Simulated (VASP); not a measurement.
# CaO: single point with PBE

The system is CaO.

```
Ca O
1.0
     2.93442    0.00000    0.00000
     0.00000    2.93442    0.00000
     0.00000    0.00000    2.93442
Ca O
1 1
Direct
  0.50000 0.50000 0.50000
  0.00000 0.00000 0.00000
```

- Program: VASP 6.6.1
- Task: single point
- Functional: PBE
- Potentials or basis: VASP PAW PBE potentials, release 64 (Ca_sv, O)
- Cutoff: 600 eV
- k mesh: 8 × 8 × 8
- Occupations: gaussian, width 0.02 eV
- Spin: no spin polarisation

```json
{
  "Pressure": "0.4 GPa",
  "Band gap on the k mesh": "2.77 eV (least direct gap 3.08 eV)"
}
```

Levels at points of the mesh, in eV from the valence-band top:
| k point | band 6 | band 7 | band 8 | band 9 | band 10 | band 11 |
| --- | --- | --- | --- | --- | --- | --- |
| (0.00, 0.00, 0.00) | -0.31 | -0.31 | -0.31 | 2.77 | 2.77 | 4.86 |
| (0.50, 0.00, 0.00) | -3.72 | -0.77 | -0.77 | 3.73 | 6.99 | 7.95 |
| (0.50, 0.50, 0.00) | -2.09 | -2.09 | 0.00 | 3.82 | 4.63 | 6.47 |
| (0.50, 0.50, 0.50) | -3.30 | -3.30 | -3.30 | 7.74 | 7.74 | 7.74 |

Run time: 15 s on 1 thread of AMD EPYC 7R43 64-Core Processor (Zen 3) (shared host), peak memory 0.11 GiB.

A k mesh can miss the band edges.
